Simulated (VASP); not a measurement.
The system is MoS2.

```
CELL_PARAMETERS angstrom
3.22746 0.00000 0.00000
-1.61373 2.79507 0.00000
0.00000 0.00000 6.31247
ATOMIC_POSITIONS crystal
Mo 0.00000 0.00000 0.50000
S 0.33333 0.66667 0.25532
S 0.66667 0.33333 0.74468
```

| Item | Value |
| --- | --- |
| Program | VASP 6.6.1 |
| Task | relaxation of cell and atoms |
| Functional | PBEsol |
| Potentials or basis | VASP PAW PBE potentials, release 64 (Mo_sv, S) |
| Cutoff | 600 eV |
| k mesh | 12 × 12 × 6 |
| Occupations | fermi-dirac, width 0.1 eV |
| Spin | no spin polarisation |

At the start: pressure -3.3 GPa; volume 18.98 Å³/atom.

**Question.** How do energy, volume and symmetry change on relaxing?

**Answer.** Over 23 steps the energy falls by 17.4 meV/atom and the volume is 17.52 Å³/atom (-7.7 %); space group P-3m1 (No. 164, to 0.1 Å) before and after.

Step by step:
| step | energy change (eV) | largest force (eV/Å) | pressure (GPa) | volume (Å³) |
| --- | --- | --- | --- | --- |
| 1 | 0.0000 | 0.0214 | -3.29 | 56.94 |
| 2 | -0.0094 | 0.8299 | 4.52 | 53.79 |
| 3 | -0.0242 | 0.4630 | 0.88 | 55.14 |
| 4 | -0.0462 | 0.1141 | 0.11 | 54.50 |
| 5 | -0.0469 | 0.0405 | -0.04 | 54.37 |
| 6 | -0.0472 | 0.0352 | -0.10 | 54.33 |
| 7 | -0.0479 | 0.0181 | -0.26 | 54.21 |
| 8 | -0.0490 | 0.0149 | -0.58 | 53.98 |
| 9 | -0.0498 | 0.0775 | -1.16 | 53.51 |
| 10 | -0.0498 | 0.0771 | -1.14 | 53.49 |
| 11 | -0.0500 | 0.0741 | -1.11 | 53.45 |
| 12 | -0.0502 | 0.0665 | -1.06 | 53.37 |
| 13 | -0.0507 | 0.0523 | -0.94 | 53.21 |
| 14 | -0.0513 | 0.0242 | -0.68 | 52.88 |
| 15 | -0.0514 | 0.0332 | -0.13 | 52.23 |
| 16 | -0.0516 | 0.0120 | -0.32 | 52.48 |
| 17 | -0.0516 | 0.0098 | -0.36 | 52.51 |
| 18 | -0.0517 | 0.0134 | -0.31 | 52.51 |
| 19 | -0.0519 | 0.0247 | -0.13 | 52.51 |
| 20 | -0.0520 | 0.0487 | 0.18 | 52.50 |
| 21 | -0.0520 | 0.0442 | 0.14 | 52.50 |
| 22 | -0.0521 | 0.0270 | 0.05 | 52.54 |
| 23 | -0.0521 | 0.0076 | -0.06 | 52.57 |

Final structure:
```
CELL_PARAMETERS angstrom
3.14472 0.00000 0.00000
-1.57236 2.72340 0.00000
0.00000 0.00000 6.13809
ATOMIC_POSITIONS crystal
Mo 0.00000 0.00000 0.50000
S 0.33333 0.66667 0.24190
S 0.66667 0.33333 0.75810
```

Caveat: the PAW data sets were made with another functional, which shifts forces and pressure a little; this functional lacks dispersion, which binds layers or chains, so the pressure and a relaxed spacing across them are unreliable.

Cost: the PBEsol cell relaxation behind this (3 atoms in its input) took 19 min on one MPI rank of Intel Xeon Platinum 8375C (Ice Lake). Launch command: `mpirun -np 1 vasp_std > vasp.out`. The host was shared with other jobs.
